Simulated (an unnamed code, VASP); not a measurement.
# Ca: VASP beside the unnamed code

INCAR

```
SYSTEM = Ca
  ALGO = Fast
  EDIFF = 1E-6
  ENCUT = 520
  GGA = PE
  ISIF = 2
  ISMEAR = 0
  LASPH = .True.
  LCHARG = .False.
  LREAL = .False.
  LWAVE = .False.
  NBANDS = 22
  NELM = 80
  PREC = Accurate
  SIGMA = 0.1
```

The input KPOINTS:

```
k-points
0
Gamma
  6 6 6
  0 0 0
```

File POSCAR:

```
Ca
1.0
    1.9425347034      1.1215229340      8.5949798746
   -1.9425347034      1.1215229340      8.5949798746
    0.0000000000     -2.2430458678      8.5949798746
Ca
3
Direct
    0.0000000000      0.0000000000      0.0000000000
    0.2298886055      0.2298886055      0.2298886055
    0.7701113945      0.7701113945      0.7701113945
```

Input for the unnamed code:

```yaml
crystal:
  lattice:
    - [1.9425347034, 1.121522934, 8.5949798746]
    - [-1.9425347034, 1.121522934, 8.5949798746]
    - [0.0, -2.2430458678, 8.5949798746]
  atoms:
    - { symbol: Ca, position: [0.0, 0.0, 0.0] }
    - { symbol: Ca, position: [0.2298886055, 0.2298886055, 0.2298886055] }
    - { symbol: Ca, position: [0.7701113945, 0.7701113945, 0.7701113945] }
basis:
  ecutwfc: 420
kpoints:
  mp_grid: { grid: [6, 6, 6] }
hamiltonian:
  xc: pbe
scf:
  occupations: { method: gaussian, width: 0.1 }
output:
  forces: true
  stress: true
  eigenvalues: true
```

Alike in both runs: task single point; functional PBE; k mesh 6 × 6 × 6; occupations gaussian, width 0.1 eV; no spin polarisation.

```csv
,VASP,unnamed code
version,VASP 6.6.1,unnamed code
potentials or method,"VASP PAW PBE potentials, release 64 (Ca_sv)","scalar-relativistic, plane waves, PAW"
plane-wave cutoff (eV),520,420
valence electrons in the cell,30,30
```

VASP gave:

```
gap on the k mesh at the Fermi level (eV)                     : none
pressure (GPa)                                                : 3.0
traceless stress, the component that is largest in VASP (GPa) : 2.21
rms of the force components (eV/Å)                            : 0.336
```

What did the unnamed code give for the same quantities?

gap on the k mesh at the Fermi level (eV): none; pressure (GPa): 3.0; traceless stress, the component that is largest in VASP (GPa): 2.21; rms of the force components (eV/Å): 0.335.

Atom by atom the forces differ by 0.001 eV/Å (rms over components). A gap of «none» marks a metal or a gap that the smearing closes. The functional is the same, so the differences come from potentials, cutoffs and numerics.

How long it took:

- unnamed code: 7.7 s of wall time on 1 thread (processor not recorded), started by `dft run input.yaml --threads 1 --pin off --max-ram 1331MiB --backend cpu --events-out ev --progress --plain --runs-dir out`.

Each run was timed once on a host shared with other jobs, which can slow it. A run may also have computed things that aren't shown. The unnamed code was a development build. These times show the scale of the cost.
